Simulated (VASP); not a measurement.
# BeH2 (Immm) in VASP: further runs

Runs on BeH2. Level: PBE. Tasks: relaxation of cell and atoms.

Everything below comes from runs of VASP 6.6.1. Logs are shortened: lines on timing, memory, paths and dates and some standing lists are left out, and cuts for length are marked.

## (1) The cell of the first run

The structure is orthorhombic, space group Immm (No. 71). Conventional cell: a = 2.693 Å, b = 4.036 Å, c = 4.339 Å, α = 90.00°, β = 90.00°, γ = 90.00°. Within 1.8 Å of Be (site symmetry mmm) lie 2 H at 1.35 Å. H (site symmetry m2m) has 1 H at 1.34 Å and 1 Be at 1.35 Å within 1.8 Å.

The cell was built from a structure type or drawn by symmetry, and may not be a known phase.

## (2) Relaxation of cell and atoms, PBE

The input, INCAR:

```
SYSTEM = BeH2
  PREC = Accurate
  ENCUT = 600
  EDIFF = 1E-7
  ISMEAR = 0
  SIGMA = 0.15
  LREAL = .False.
  LASPH = .True.
  NELM = 120
  ALGO = Normal
  ISIF = 3
  LWAVE = .False.
  LCHARG = .False.
  GGA = PE
  IBRION = 2
  NSW = 36
  EDIFFG = -0.08
  GGA_COMPAT = .False.
  NELMIN = 4
```

The input, KPOINTS:

```
regular mesh
0
Gamma
  6 6 6
  0 0 0
```

The input, POSCAR:

```
BeH2
1.0
   -1.3467436000      2.0178290800      2.1693822000
    1.3467436000     -2.0178290800      2.1693822000
    1.3467436000      2.0178290800     -2.1693822000
Be H
1 2
Direct
    0.5000000000      0.5000000000      0.0000000000
    0.1666328800      0.5000000000      0.6666328800
    0.8333671200      0.5000000000      0.3333671200
```

Potentials or basis: VASP PAW PBE potentials, release 64 (Be, H).

On the command line:

```
$ cat potpaw_PBE.64/Be/POTCAR potpaw_PBE.64/H/POTCAR > POTCAR
$ mpirun -np 1 vasp_std > vasp.out
```

OUTCAR:

```text
SYSTEM = BeH2
   PREC = Accurate
   ENCUT = 600
   EDIFF = 1E-7
   ISMEAR = 0
   LREAL = .False.
   LASPH = .True.
   NELM = 120
   ISIF = 3
   GGA = PE
   IBRION = 2
   NSW = 36
   EDIFFG = -0.08
   NELMIN = 4

 ion  position               nearest neighbor table
   1  0.500  0.500  0.000-   2 1.35   3 1.35
   2  0.167  0.500  0.667-   1 1.35
   3  0.833  0.500  0.333-   1 1.35

  LATTYP: Found a body centered orthorhombic cell.
 ALAT       =     2.6934872000
 B/A-ratio  =     1.4983023346
 C/A-ratio  =     1.6108353513

  Lattice vectors:

 A1 = (  -1.3467436000,   2.0178290800,   2.1693822000)
 A2 = (   1.3467436000,  -2.0178290800,   2.1693822000)
 A3 = (   1.3467436000,   2.0178290800,  -2.1693822000)

Analysis of symmetry for initial positions (statically):
=====================================================================
 Subroutine PRICEL returns:
 Original cell was already a primitive cell.

 Routine SETGRP: Setting up the symmetry group for a
 body centered orthorhombic supercell.

 Subroutine GETGRP returns: Found  8 space group operations
 (whereof  8 operations were pure point group operations)
 out of a pool of  8 trial point group operations.

The static configuration has the point symmetry D_2h.

Analysis of symmetry for dynamics (positions and initial velocities):
=====================================================================
 Subroutine PRICEL returns:
 Original cell was already a primitive cell.

 Routine SETGRP: Setting up the symmetry group for a
 body centered orthorhombic supercell.

 Subroutine GETGRP returns: Found  8 space group operations
 (whereof  8 operations were pure point group operations)
 out of a pool of  8 trial point group operations.

The dynamic configuration has the point symmetry D_2h.

 Subroutine INISYM returns: Found  8 space group operations
 (whereof  8 operations are pure point group operations),
 and found     1 'primitive' translations

----------------------------------------------------------------------------------------

                                     Primitive cell

  volume of cell :      23.5812

  direct lattice vectors                    reciprocal lattice vectors
    -1.346743600  2.017829080  2.169382200     0.000000000  0.247791057  0.230480364
     1.346743600 -2.017829080  2.169382200     0.371265919  0.000000000  0.230480364
     1.346743600  2.017829080 -2.169382200     0.371265919  0.247791057  0.000000000

  length of vectors
     3.254469488  3.254469488  3.254469488     0.338410411  0.436989223  0.446361726

  position of ions in fractional coordinates (direct lattice)
     0.500000000  0.500000000  0.000000000
     0.166632880  0.500000000  0.666632880
     0.833367120  0.500000000  0.333367120

  ion indices of the primitive-cell ions
   primitive index   ion index
                 1           1
                 2           2
                 3           3

----------------------------------------------------------------------------------------

 KPOINTS: regular mesh

Automatic generation of k-mesh.
 Grid dimensions read from file:
 generate k-points for:    6    6    6

 Generating k-lattice:

  Cartesian coordinates                     Fractional coordinates (reciprocal lattice)
     0.000000000  0.041298509  0.038413394     0.166666667  0.000000000  0.000000000
     0.061877653  0.000000000  0.038413394     0.000000000  0.166666667 -0.000000000
     0.061877653  0.041298509  0.000000000     0.000000000 -0.000000000  0.166666667

  Length of vectors
     0.056401735  0.072831537  0.074393621

  Shift w.r.t. Gamma in fractional coordinates (k-lattice)
     0.000000000  0.000000000  0.000000000

 Subroutine IBZKPT returns following result:
 ===========================================

 Found     46 irreducible k-points:

 Following reciprocal coordinates:
            Coordinates               Weight
  0.000000  0.000000  0.000000      1.000000
  0.166667  0.000000  0.000000      4.000000
  0.333333  0.000000  0.000000      4.000000
  0.500000  0.000000  0.000000      2.000000
 -0.000000  0.166667  0.000000      4.000000
  0.166667  0.166667  0.000000      8.000000
[... 16 lines left out ...]
 -0.166667  0.166667  0.166667      2.000000
  0.166667  0.333333  0.166667      4.000000
 [... further k-points ...]
   k-points           NKPTS =     46   k-points in BZ     NKDIM =     46   number of bands    NBANDS=      6
   number of dos      NEDOS =    301   number of ions     NIONS =      3
   total plane-waves  NPLWV =  21952
   dimension x,y,z NGX =    28 NGY =   28 NGZ =   28
   dimension x,y,z NGXF=    56 NGYF=   56 NGZF=   56
   ions per type =               1   2
   NGX,Y,Z   is equivalent  to a cutoff of  14.30, 14.30, 14.30 a.u.
   NGXF,Y,Z  is equivalent  to a cutoff of  28.61, 28.61, 28.61 a.u.
 SYSTEM =  BeH2
   PREC   = accura    normal or accurate (medium, high low for compatibility)
   ISTART =      0    job   : 0-new  1-cont  2-samecut
   ICHARG =      2    charge: 1-file 2-atom 10-const
   ISPIN  =      1    spin polarized calculation?
   LNONCOLLINEAR =      F non collinear calculations
   LSORBIT =      F    spin-orbit coupling
   LASPH  =      T    aspherical Exc in radial PAW
   ENCUT  =  600.0 eV  44.10 Ry    6.64 a.u.   6.50  6.50  6.50*2*pi/ulx,y,z
   NELM   =    120;   NELMIN=  4; NELMDL= -5     # of ELM steps
   EDIFF  = 0.1E-06   stopping-criterion for ELM
   LREAL  =      F    real-space projection
   EDIFFG = -.8E-01   stopping-criterion for IOM
   NSW    =     36    number of steps for IOM
   IBRION =      2    ionic relax: 0-MD 1-quasi-New 2-CG
   NFREE  =      1    steps in history (QN), initial steepest desc. (CG)
   ISIF   =      3    stress and relaxation
   ISYM   =      2    0-nonsym 1-usesym 2-fastsym
   POTIM  = 0.5000    time-step for ionic-motion
   TEBEG  =    0.0;   TEEND  =   0.0 temperature during run
   PSTRESS=    0.0 pullay stress
   NELECT =       4.0000    total number of electrons
   NUPDOWN=      -1.0000    fix difference up-down
   EMIN   =  10.00;   EMAX   =-10.00  energy-range for DOS
   EFERMI =   0.00;   METHOD = LEGACY
   ISMEAR =     0;   SIGMA  =   0.15  broadening in eV -4-tet -1-fermi 0-gaus
   EFERMI_NEDOS =   21; number of points for ismear=-14 and -15
   IALGO  =     38    algorithm
   IMIX   =      4    mixing-type and parameters
     AMIX     =   0.40;   BMIX     =  1.00
     AMIX_MAG =   1.60;   BMIX_MAG =  1.00
  volume/ion in A,a.u.               =       7.86        53.04
  Fermi-wavevector in a.u.,A,eV,Ry     =   0.906233  1.712531 11.173888  0.821258
  Thomas-Fermi vector in A             =   2.029896
   LORBIT       =      0    0 simple, 1 ext, 2 COOP (PROOUT), +10 PAW based schemes
   GGA     = PE    functional components
   LHFCALC =     F    Hartree Fock is set to
   AEXX    =    0.0000 exact exchange contribution
   IVDW    =     0    specifies the selected vdW correction
   LEPSILON=     F    determine dielectric tensor
   LRPA    =     F    only Hartree local field effects (RPA)
 conjugate gradient relaxation of ions
 non-spin polarized calculation
 Gauss-broadening in eV      SIGMA  =   0.15
  energy-cutoff  :      600.00
  volume of cell :       23.58
 maximum number of plane-waves:       802
 NGX is ok and might be reduce to    28
   NGX = 13   NGY = 13   NGZ = 13

--------------------------------------- Ionic step        1  -------------------------------------------

 number of electron       4.0000000 magnetization

 Free energy of the ion-electron system (eV)
  ---------------------------------------------------
  ext. energy  EPLUGINS =         0.00000000
  ---------------------------------------------------
  free energy    TOTEN  =        -8.27708147 eV

  energy without entropy =       -8.27165539  energy(sigma->0) =       -8.27436843

------------------------ aborting loop because EDIFF is reached ----------------------------------------

  FORCE on cell =-STRESS in cart. coord.  units (eV):
  Direction    XX          YY          ZZ          XY          YZ          ZX
  --------------------------------------------------------------------------------------
  -------------------------------------------------------------------------------------
  Total        0.3659111      3.4069359     -0.1277882      0.0000000      0.0000000      0.0000000
  in kB       24.8611296    231.4777142     -8.6823271      0.0000000      0.0000000      0.0000000
  external PRESSURE =      82.5521722 kB  Pullay stress =       0.0000000 kB
[... 59 lines left out ...]
  energy  without entropy=       -8.4546817544  energy(sigma->0) =       -8.45525779

--------------------------------------- Ionic step        3  -------------------------------------------

 number of electron       3.9999999 magnetization

 E-fermi :   0.1263     XC(G=0):  -8.0958

 val. band max:        0.1222599072   @ k =  -0.1667   0.1667   0.1667
 cond. band min:       0.6400111555   @ k =   0.1667   0.3333   0.1667
 fundamental gap:      0.5177512483
 Fermi energy:         0.1263016292

 k-point     1 :       0.0000    0.0000    0.0000
  band No.  band energies     occupation
      1      -7.8684      2.00000
      2      -0.0034      1.77852
      3       6.5942      0.00000
      4       7.6137      0.00000
      5      10.0894      0.00000
      6      11.5226      0.00000

 k-point     2 :       0.1667    0.0000    0.0000
  band No.  band energies     occupation
      1      -7.5225      2.00000
      2      -0.7044      2.00000
      3       5.3966      0.00000
      4       8.2087      0.00000
      5      11.2562      0.00000
      6      11.7324      0.00000
[... 228 lines left out ...]
  FREE ENERGIE OF THE ION-ELECTRON SYSTEM (eV)
  ---------------------------------------------------
  free  energy   TOTEN  =        -8.5246690708 eV

  energy  without entropy=       -8.5228013748  energy(sigma->0) =       -8.52373522

[... ionic steps 4 to 13 ...]

--------------------------------------- Ionic step       14  -------------------------------------------

 number of electron       3.9999998 magnetization

------------------------ aborting loop because EDIFF is reached ----------------------------------------

  FORCE on cell =-STRESS in cart. coord.  units (eV):
  Direction    XX          YY          ZZ          XY          YZ          ZX
  --------------------------------------------------------------------------------------
  -------------------------------------------------------------------------------------
  Total        0.0610156      0.0487608     -0.0497312     -0.0000000      0.0000000      0.0000000
  in kB        2.3893240      1.9094351     -1.9474340     -0.0000000      0.0000000      0.0000000
  external PRESSURE =       0.7837750 kB  Pullay stress =       0.0000000 kB
[... 59 lines left out ...]
  energy  without entropy=       -8.7654527544  energy(sigma->0) =       -8.76545275

--------------------------------------- Ionic step       16  -------------------------------------------

 number of electron       3.9999998 magnetization

 Free energy of the ion-electron system (eV)
  ---------------------------------------------------
  ext. energy  EPLUGINS =         0.00000000
  ---------------------------------------------------
  free energy    TOTEN  =        -8.76602664 eV

  energy without entropy =       -8.76602664  energy(sigma->0) =       -8.76602664

 E-fermi :  -2.4921     XC(G=0):  -6.4453

 val. band max:       -3.0877540357   @ k =   0.0000   0.0000   0.0000
 cond. band min:      -0.5263756214   @ k =   0.0000   0.5000   0.0000
 fundamental gap:      2.5613784144
 Fermi energy:        -2.4920554744

 k-point     1 :       0.0000    0.0000    0.0000
  band No.  band energies     occupation
      1      -7.4759      2.00000
      2      -3.0878      2.00000
      3       4.3268      0.00000
      4       6.0309      0.00000
      5       6.8572      0.00000
      6       7.8512      0.00000

 k-point     2 :       0.1667    0.0000    0.0000
  band No.  band energies     occupation
      1      -7.2243      2.00000
      2      -3.3664      2.00000
      3       3.4599      0.00000
      4       5.8093      0.00000
      5       6.6151      0.00000
      6       8.2912      0.00000
[... 228 lines left out ...]
  FREE ENERGIE OF THE ION-ELECTRON SYSTEM (eV)
  ---------------------------------------------------
  free  energy   TOTEN  =        -8.7660266364 eV

  energy  without entropy=       -8.7660266364  energy(sigma->0) =       -8.76602664

 reached required accuracy - stopping structural energy minimisation
```

Wall time 2.7 min (1 thread of Intel Xeon 8259CL, shared host); peak memory 0.16 GiB.

What came out:

| Quantity | Value |
| --- | --- |
| Free energy | -8.7660 eV |
| Relaxed volume | 13.63 Å³/atom |
| Relaxed cell | a = 3.868 Å, b = 3.868 Å, c = 3.868 Å, α = 127.75°, β = 96.48°, γ = 105.95° |
| Space group after relaxing (to 0.1 Å) | Immm (No. 71) |
| Energy gained by relaxing | 163.0 meV/atom |
| Ionic steps | 16 |
| Pressure after relaxing | -0.1 GPa |
| Largest force after relaxing | 0.073 eV/Å |
| Band gap on the k mesh | 2.56 eV (least direct gap 3.24 eV) |

Forces in eV/Å, atoms in the order of the input:
```
Be   0.000  0.000  0.000
H    0.000 -0.073  0.000
H    0.000  0.073  0.000
```

Stress tensor (GPa, compression positive):
```
 0.24  0.00  0.00
 0.00 -0.28  0.00
 0.00  0.00 -0.19
```

The path:
```
step  energy change (eV)  largest force (eV/Å)  pressure (GPa)  volume (Å³)
   1              0.0000                0.7374            8.26        23.58
   2             -0.1788                0.9532            2.99        24.97
   3             -0.2476                1.1334           -1.25        26.49
   4             -0.3789                0.3691            1.95        27.30
   5             -0.3990                0.1030            3.76        27.70
   6             -0.3992                0.1704            4.02        27.75
   7             -0.4293                0.1140            2.68        29.25
   8             -0.4523                0.0191            1.13        31.83
   9             -0.4550                0.0220            0.67        32.88
  10             -0.4661                0.1734            1.22        34.02
  11             -0.4686                0.3843            1.81        35.19
  12             -0.4725                0.3569            1.60        35.74
  13             -0.4814                0.2755            1.02        37.42
  14             -0.4884                0.1182            0.08        40.91
  15             -0.4884                0.1096            0.03        41.12
  16             -0.4889                0.0729           -0.07        40.88
```

Final structure:
```xyz
3
Lattice="-1.7032 2.5763 2.3293 1.7032 -2.5763 2.3293 1.7032 2.5763 -2.3293" Properties=species:S:1:pos:R:3 pbc="T T T"
Be    0.0000    0.0000    2.3293
H     1.7032    1.2411    0.0000
H     0.0000    1.3352    2.3293
```

Caveat: the k points lie up to 0.37 Å⁻¹ apart in the final cell; the volume moved by over 15 % at a fixed basis, so the end points are rough; the relaxation stopped at a loose force limit of 0.08 eV/Å, so its end isn't a converged minimum. A k mesh can miss the band edges.

## (3) Relaxation of cell and atoms, PBE

This run uses another cell than the first one, of 8.82 Å³/atom.

The input, INCAR:

```
SYSTEM = BeH2
PREC = Accurate ; ENCUT = 600
EDIFF = 1E-7 ; ISMEAR = 0
SIGMA = 0.15 ; LREAL = .False.
LASPH = .True. ; NELM = 120
ALGO = Normal ; ISIF = 3
LWAVE = .False. ; LCHARG = .False.
GGA = PE ; IBRION = 2
NSW = 36 ; EDIFFG = -0.08
GGA_COMPAT = .False. ; NELMIN = 4
```

KPOINTS is that of step 2.

The input, POSCAR:

```
BeH2
1.0
   -1.6521493600      1.8418625300      2.1726964100
    1.6521493600     -1.8418625300      2.1726964100
    1.6521493600      1.8418625300     -2.1726964100
Be H
1 2
Direct
    0.0000000000      0.0000000000      0.0000000000
    0.5000000000      0.3416756700      0.8416756700
    0.5000000000      0.6583243300      0.1583243300
```

Potentials or basis: VASP PAW PBE potentials, release 64 (Be, H).

On the command line:

```
$ cat potpaw_PBE.64/Be/POTCAR potpaw_PBE.64/H/POTCAR > POTCAR
$ mpirun -np 1 vasp_std > vasp.out
```

It took 5 min on 1 thread of Intel Xeon 8259CL, shared host; peak memory 0.17 GiB.

The run converged. Its results:

```yaml
Free_energy: -9.6745 eV
Relaxed_volume: 6.64 Å³/atom
Relaxed_cell: a = 3.251 Å, b = 3.251 Å, c = 3.251 Å, α = 102.22°, β = 141.85°, γ = 90.11°
Space_group_after_relaxing_to_0.1_Å: Immm (No. 71)
Energy_gained_by_relaxing: 851.6 meV/atom
Ionic_steps: 32
Pressure_after_relaxing: -0.1 GPa
Largest_force_after_relaxing: 0.026 eV/Å
Band_gap_on_the_k_mesh: zero (bands 2 and 3 overlap by 3.21 eV)
```

Forces on the atoms (eV/Å):
```
Be   0.000  0.000  0.000
H   -0.026  0.000  0.000
H    0.026  0.000  0.000
```

Stress tensor (GPa, compression positive):
```
 0.98  0.00  0.00
 0.00 -0.75  0.00
 0.00  0.00 -0.49
```

Step by step:
| step | energy change (eV) | largest force (eV/Å) | pressure (GPa) | volume (Å³) |
| --- | --- | --- | --- | --- |
| 1 | 0.0000 | 0.5107 | -13.26 | 26.45 |
| 2 | -0.2194 | 0.0078 | -10.81 | 23.75 |
| 3 | -0.3377 | 0.9636 | -5.81 | 21.16 |
| 4 | -0.3431 | 1.3123 | -3.99 | 20.51 |
| 5 | -0.5382 | 1.3631 | -3.44 | 18.48 |
| 6 | -0.7483 | 1.2251 | 2.83 | 16.03 |
| 7 | -0.6536 | 0.7840 | 42.37 | 11.77 |
| 8 | -0.8122 | 1.1361 | 12.33 | 14.35 |
| 9 | -1.0923 | 0.5591 | 13.47 | 14.01 |
| 10 | -1.2046 | 2.1083 | 33.52 | 12.81 |
| 11 | -1.3511 | 0.7426 | 21.38 | 13.40 |
| 12 | -1.5615 | 1.0520 | 19.04 | 13.67 |
| 13 | -1.7603 | 1.4886 | 17.22 | 14.11 |
| 14 | -1.7704 | 1.6204 | 17.61 | 14.24 |
| 15 | -1.7392 | 1.7621 | 19.11 | 14.43 |
| 16 | -1.9867 | 0.9372 | 7.90 | 15.44 |
| 17 | -2.0560 | 0.3564 | 0.69 | 16.29 |
| 18 | -2.0579 | 0.2762 | -0.33 | 16.43 |
| 19 | -2.0933 | 0.2216 | -0.15 | 16.45 |
| 20 | -2.1931 | 0.1033 | 0.83 | 16.49 |
| 21 | -2.3360 | 0.2284 | 3.20 | 16.40 |
| 22 | -2.1176 | 0.9809 | 13.11 | 15.63 |
| 23 | -2.3671 | 0.4010 | 5.24 | 16.26 |
| 24 | -2.4171 | 0.3366 | 4.59 | 16.54 |
| 25 | -2.5083 | 0.1486 | 4.66 | 17.29 |
| 26 | -2.4338 | 0.3693 | 8.67 | 18.40 |
| 27 | -2.5221 | 0.0372 | 5.50 | 17.73 |
| 28 | -2.5239 | 0.0002 | 5.17 | 17.64 |
| 29 | -2.5397 | 0.1188 | 2.26 | 18.32 |
| 30 | -2.5445 | 0.2508 | -0.68 | 19.12 |
| 31 | -2.5517 | 0.1388 | -0.45 | 19.50 |
| 32 | -2.5549 | 0.0257 | -0.09 | 19.92 |

Final structure:
```
CELL_PARAMETERS angstrom
-2.04095 1.06244 2.29652
2.04095 -1.06244 2.29652
2.04095 1.06244 -2.29652
ATOMIC_POSITIONS crystal
Be 0.00000 0.00000 0.00000
H 0.50000 0.26318 0.76318
H 0.50000 0.73682 0.23682
```

Levels at points of the mesh, in eV from the Fermi level:
```tsv
k point	band 1	band 2	band 3	band 4	band 5	band 6
(0.00, 0.00, 0.00)	-11.04	-3.14	4.70	7.84	8.02	14.34
(0.50, 0.00, 0.00)	-6.06	1.00	2.27	5.69	5.86	10.45
(0.00, 0.50, 0.00)	-8.08	-7.72	3.05	7.86	11.17	11.90
(0.50, 0.50, 0.00)	-5.35	-1.92	4.29	5.79	6.53	12.67
(0.50, 0.50, 0.50)	-6.82	-6.12	-2.21	1.45	15.67	21.08
```

Caveat: the k points lie up to 0.54 Å⁻¹ apart in the final cell, too coarse for converged energies and pressures of a metal; the volume moved by over 15 % at a fixed basis, so the end points are rough.
